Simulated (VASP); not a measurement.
A run of VASP 6.6.1 is set up as follows.

File INCAR:

```
PREC = Accurate
ENCUT = 520
EDIFF = 1E-6
ISMEAR = -1
SIGMA = 0.05
LREAL = F
LASPH = T
NELM = 100
ALGO = Normal
ISIF = 2
LWAVE = F
LCHARG = F
GGA = CA
NBANDS = 18
```

KPOINTS

```
Automatic mesh
0
Gamma
  9 9 9
```

Contents of POSCAR:

```
ScPd
1.0
    3.2830000000      0.0000000000      0.0000000000
    0.0000000000      3.2830000000      0.0000000000
    0.0000000000      0.0000000000      3.2830000000
Sc Pd
1 1
Direct
    0.3950000000      0.3950000000      0.3950000000
    0.1050000000      0.1050000000      0.1050000000
```

Potentials or basis: VASP PAW LDA potentials, release 64 (Sc_sv, Pd).

Run with:

```console
$ cat potpaw_LDA.64/Sc_sv/POTCAR potpaw_LDA.64/Pd/POTCAR > POTCAR
$ mpirun -np 1 vasp_std > vasp.out
```

Q: Estimate the largest force.

A: 28.546 eV/Å.

Q: Predict the pressure.

A: 78.5 GPa.

Q: What does it give for the band gap on the k mesh?

A: Zero (an odd number of electrons rules out a gap without spin polarisation).

Stress tensor (GPa, compression positive):
```
78.55 62.50 62.50
62.50 78.55 62.50
62.50 62.50 78.55
```

Caveat: the cell differs from its parent crystal (shortest bond scaled by 0.58); atoms lie so close that the PAW spheres overlap strongly, which falsifies energies and pressures; the cell stands under pressure; forces of over 1 eV/Å act on the atoms, so gaps and moduli don't describe the material at rest.

The LDA single point behind this (2 atoms in its input) needed 21 s of wall time on one MPI rank of Intel Xeon Platinum 8259CL (Skylake/Cascade Lake). The host was shared, so the time is rough.
